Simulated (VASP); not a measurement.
Runs of VASP 6.6.1 on Ba2SeS. The structure is tetragonal, space group P4/mmm (No. 123). Conventional cell: a = 4.624 Å, b = 4.624 Å, c = 6.541 Å, α = 90.00°, β = 90.00°, γ = 90.00°. S (site symmetry 4/mmm) has 6 Ba at 3.27 Å within 4.3 Å. Ba (site symmetry 4/mmm) has 4 Se at 3.27 Å and 2 S at 3.27 Å within 4.3 Å. Ba (site symmetry 4/mmm) has 4 S at 3.27 Å and 2 Se at 3.27 Å within 4.3 Å. Se (site symmetry 4/mmm) has 6 Ba at 3.27 Å within 4.3 Å. 

```csv
level,potentials or basis,k mesh,smearing,gap on the mesh (eV),pressure (GPa)
PBEsol,"VASP PAW PBE potentials, release 64 (S, Ba_sv, Se)",4 × 4 × 4,methfessel-paxton 0.2 eV,1.90,-1.2
PBEsol,"VASP PAW PBE potentials, release 64 (S, Ba_sv, Se)",8 × 8 × 1,gaussian 0.01 eV,(a),2.9
PBEsol+D4,"VASP PAW PBE potentials, release 64 (S, Ba_sv, Se)",4 × 4 × 4,gaussian 0.01 eV,1.90,-1.9
LDA,"VASP PAW LDA potentials, release 64 (S, Ba_sv, Se)",4 × 4 × 4,gaussian 0.01 eV,1.83,(b)
PBEsol+D3(BJ),"VASP PAW PBE potentials, release 64 (S, Ba_sv, Se)",4 × 4 × 4,gaussian 0.01 eV,1.90,-2.7
```

Alike in all rows: task single point; no spin polarisation; cell as given; cutoff (eV) 500.

Question: Estimate the missing entries.

Answer: (a) 1.70; (b) -2.4.

Caveats: some runs use coarse meshes; spin-orbit coupling is left out, which moves the levels of the heavy elements; the PAW data sets were made with another functional, which shifts forces and pressure a little (at least some runs).

A k mesh can miss the band edges, and the runs leave out spin-orbit coupling on Ba, Se.

Wall time of the runs with 4 atoms in the input: PBEsol single point (2 runs), 35 s each; LDA single point, 50 s; PBEsol+D4 single point, 51 s; PBEsol+D3(BJ) single point, 71 s. They ran on one MPI rank of Intel Xeon (Emerald Rapids) or Intel Xeon 8481C. Launch command: `mpirun -np 1 vasp_std > vasp.out`. Each time covers all that its run computed. The hosts were shared with other jobs.
